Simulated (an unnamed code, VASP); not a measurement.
Ti2BiO3: VASP beside the unnamed code

```
Ti Bi O
1.0
     3.11428    0.00000    0.00000
    -1.55714    2.69704    0.00000
     0.00000    0.00000   12.18363
Ti Bi O
2 1 3
Direct
  0.66667 0.33333 0.10353
  0.33333 0.66667 0.89647
  0.00000 0.00000 0.50000
  0.00000 0.00000 0.00000
  0.66667 0.33333 0.82738
  0.33333 0.66667 0.17262
```

Alike in both runs: functional PBE; k mesh 12 × 12 × 4; occupations gaussian, width 0.1 eV; no spin polarisation.

The unnamed code relaxed the structure, and its values are those at the end. VASP's run is a single point on that final structure, the one shown.

|  | VASP | unnamed code |
| --- | --- | --- |
| version | VASP 6.6.1 | unnamed code |
| potentials or method | VASP PAW PBE potentials, release 64 (Ti_sv, Bi_d, O) | scalar-relativistic, plane waves, PAW |
| plane-wave cutoff (eV) | 520 | 420 |
| valence electrons in the cell | 57 | 57 |

VASP gave:

| Quantity | Value |
| --- | --- |
| gap on the k mesh at the Fermi level (eV) | none |
| pressure (GPa) | 0.3 |
| rms of the force components (eV/Å) | 0.017 |

Q: Which values does the unnamed code return?

A: gap on the k mesh at the Fermi level (eV): none; pressure (GPa): 0.0; rms of the force components (eV/Å): 0.000.

A gap of «none» marks a metal or a gap that the smearing closes.

Spin-orbit coupling is off throughout.

Time and hardware:

|  | VASP | unnamed code |
| --- | --- | --- |
| wall time | not given | 18 s |
| run on | 1 core | 3 threads |
| processor | Intel Xeon 8259CL | Intel Xeon 6975P-C (Granite Rapids) |
| launch command | `mpirun -np 1 vasp_std > vasp.out` | `dft run input.yaml --threads 3 --pin off --max-ram 7680MiB --backend cpu --events-out ev --progress --plain --runs-dir out` |

Each run was timed once on a shared host, so it is rough. The unnamed code's time covers its whole relaxation, of 7 steps. The unnamed code was a development build.
